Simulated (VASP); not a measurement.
Here is a VASP 6.6.1 calculation.

Contents of POSCAR:

```
SiRu
1.0
    2.9124948224      0.0000000000      0.0000000000
    0.0000000000      2.9124948224      0.0000000000
    0.0000000000      0.0000000000      2.9124948224
Si Ru
1 1
Direct
    0.5000000000      0.5000000000      0.5000000000
    0.0000000000      0.0000000000      0.0000000000
```

INCAR.step1

```
  PREC = Accurate
  ENCUT = 550
  ISMEAR = -1
  SIGMA = 0.02
  LREAL = False
  LASPH = True
  NELM = 120
  NBANDS = 16
  GGA = PE
  ALGO = Normal
  EDIFF = 1E-5
  LWAVE = True
  LCHARG = False
  GGA_COMPAT = False
```

File INCAR.step2:

```
  PREC = Accurate
  ENCUT = 550
  EDIFF = 1E-6
  ISMEAR = -1
  SIGMA = 0.02
  LREAL = False
  LASPH = True
  NELM = 120
  ALGO = Normal
  ISIF = 2
  LWAVE = False
  LCHARG = False
  METAGGA = R2SCAN
  LMIXTAU = True
  NBANDS = 16
  ISTART = 1
  GGA_COMPAT = False
```

File KPOINTS:

```
regular mesh
0
Gamma
  8 8 8
```

Potentials or basis: VASP PAW PBE potentials, release 64 (Si, Ru_pv).

Command:

```console
$ cat potpaw_PBE.64/Si/POTCAR potpaw_PBE.64/Ru_pv/POTCAR > POTCAR
$ cp INCAR.step1 INCAR
$ mpirun -np 1 vasp_std > vasp.out
$ cp INCAR.step2 INCAR
$ mpirun -np 1 vasp_std > vasp.out
```

Task: Estimate the band gap on the k mesh.

Result: Zero (bands 9 and 10 overlap by 1.34 eV).

Task: What does it give for the pressure?

Result: 0.8 GPa.

Caveat: the PAW data sets were made with another functional, which shifts forces and pressure a little.

The r2SCAN single point behind this (2 atoms in its input) took 22 s of wall time on one MPI rank of Intel Xeon Platinum 8488C (Sapphire Rapids). The host was shared with other jobs.
